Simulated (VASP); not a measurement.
Wanted: the native input for a VASP 6.6.1 run.

| Quantity | Value |
| --- | --- |
| Task | single point |
| Functional | LDA |
| Potentials or basis | VASP PAW LDA potentials, release 64 (Ca_sv, F) |
| Cutoff | 600 eV |
| k mesh | 6 × 6 × 6 |
| Occupations | gaussian, width 0.02 eV |
| Spin | no spin polarisation |
| Dipole correction | no |
| Further INCAR settings | ALGO = Normal; EDIFF = 1e-06; NBANDS = 19 |

The structure of CaF2 lies in POSCAR:

```
CaF2
1.0
    0.0910333333      2.7765166667      2.7765166667
    2.7765166667      0.0910333333      2.7765166667
    2.7765166667      2.7765166667      0.0910333333
Ca F
1 2
Direct
    0.0000000000      0.0000000000      0.0000000000
    0.2500000000      0.2500000000      0.2500000000
    0.7500000000      0.7500000000      0.7500000000
```

One way to write it, as run:

INCAR

```
SYSTEM = CaF2
ALGO     = Normal         ! electronic algorithm
EDIFF    = 1E-6           ! SCF threshold, eV
ENCUT    = 600            ! plane-wave cutoff, eV
GGA      = CA             ! functional
GGA_COMPAT= .False.      
ISIF     = 2              ! what is computed and relaxed
ISMEAR   = 0              ! smearing method
LASPH    = .True.         ! aspherical terms in the spheres
LCHARG   = .True.         ! write CHGCAR
LELF     = .True.         ! ELF
LREAL    = .False.        ! projectors in reciprocal space
LVHAR    = .True.       
LWAVE    = .False.        ! write WAVECAR
NBANDS   = 19             ! bands
NELM     = 120            ! most SCF steps
PREC     = Accurate       ! precision mode
SIGMA    = 0.02           ! smearing width, eV
```

KPOINTS

```
k-points
0
Gamma
  6 6 6
  0 0 0
```

Potentials or basis: VASP PAW LDA potentials, release 64 (Ca_sv, F).

Run with:

```bash
$ cat potpaw_LDA.64/Ca_sv/POTCAR potpaw_LDA.64/F/POTCAR > POTCAR
$ mpirun -np 1 vasp_std > vasp.out
```

Results of the run:

| Quantity | Value |
| --- | --- |
| Pressure | -5.9 GPa |
| Largest force | 0.076 eV/Å |
| Band gap on the k mesh | 6.91 eV (least direct gap 7.14 eV) |

Caveat: the cell stands under tension.

Wall time 39 s on 1 thread of Intel Xeon 8259CL (shared host), peak memory 0.17 GiB.
